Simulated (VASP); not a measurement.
A run of VASP 6.6.1 is set up as follows.

File POSCAR:

```
CaNiN
1.0
   -7.0207730000      0.0000000000      0.0000000000
    0.0159840000      3.5691310000      0.0000000000
    0.0000000000      0.0000000000    -13.5734700000
Ca Ni N
2 2 2
Direct
    0.7600190000      0.9930700000      0.7897690000
    0.2593050000      0.0163850000      0.8045770000
    0.0072260000      0.5039750000      0.9262150000
    0.5067820000      0.4695440000      0.9238140000
    0.0075070000      0.4821920000      0.8009670000
    0.5067600000      0.0139120000      0.9313810000
```

Contents of INCAR.step1:

```
SYSTEM = CaNiN
ALGO = Normal
EDIFF = 1E-4
ENCUT = 520
GGA = PE
ISMEAR = 0
LASPH = .True.
LCHARG = .False.
LMAXMIX = 4
LREAL = .False.
LWAVE = .True.
NELECT = 51.0
NELM = 100
PREC = Accurate
SIGMA = 0.1
```

File INCAR.step2:

```
SYSTEM = CaNiN
ALGO = Normal
EDIFF = 1E-6
ENCUT = 520
ISIF = 2
ISMEAR = -1
ISTART = 1
LASPH = .True.
LCHARG = .False.
LMAXMIX = 4
LMIXTAU = .True.
LORBIT = 11
LREAL = .False.
LWAVE = .False.
METAGGA = R2SCAN
NELECT = 51.0
NELM = 100
PREC = Accurate
SIGMA = 0.1
```

The input KPOINTS:

```
Automatic mesh
0
Gamma
  3 5 1
  0.5 0.5 0
```

Potentials or basis: VASP PAW PBE potentials, release 64 (Ca_sv, Ni, N).

Command:

```sh
$ cat potpaw_PBE.64/Ca_sv/POTCAR potpaw_PBE.64/Ni/POTCAR potpaw_PBE.64/N/POTCAR > POTCAR
$ cp INCAR.step1 INCAR
$ mpirun -np 1 vasp_std > vasp.out
$ cp INCAR.step2 INCAR
$ mpirun -np 1 vasp_std > vasp.out
```

Problem. Predict the largest force.

Solution. 4.484 eV/Å.

Forces on the atoms (eV/Å):
```
Ca  -0.855 -0.070 -1.050
Ca   1.031 -0.319 -0.483
Ni   0.084  0.025 -0.243
Ni  -0.195  4.478  0.092
N    0.136  0.180  1.017
N   -0.201 -4.295  0.667
```

Caveat: the cell carries a net charge on a neutralising background, which shifts energy and pressure; the cell is charged against a uniform background, so pressure and absolute levels hang on convention; the PAW data sets were made with another functional, which shifts forces and pressure a little; the run has no spin polarisation. Spin polarisation is off, so any magnetic state and its effect on volume and gap are missing.

Run time: the r2SCAN single point behind this (6 atoms in its input) needed 8.6 min of wall time on one MPI rank of Intel Xeon 6975P-C (Granite Rapids). The host was shared with other jobs.
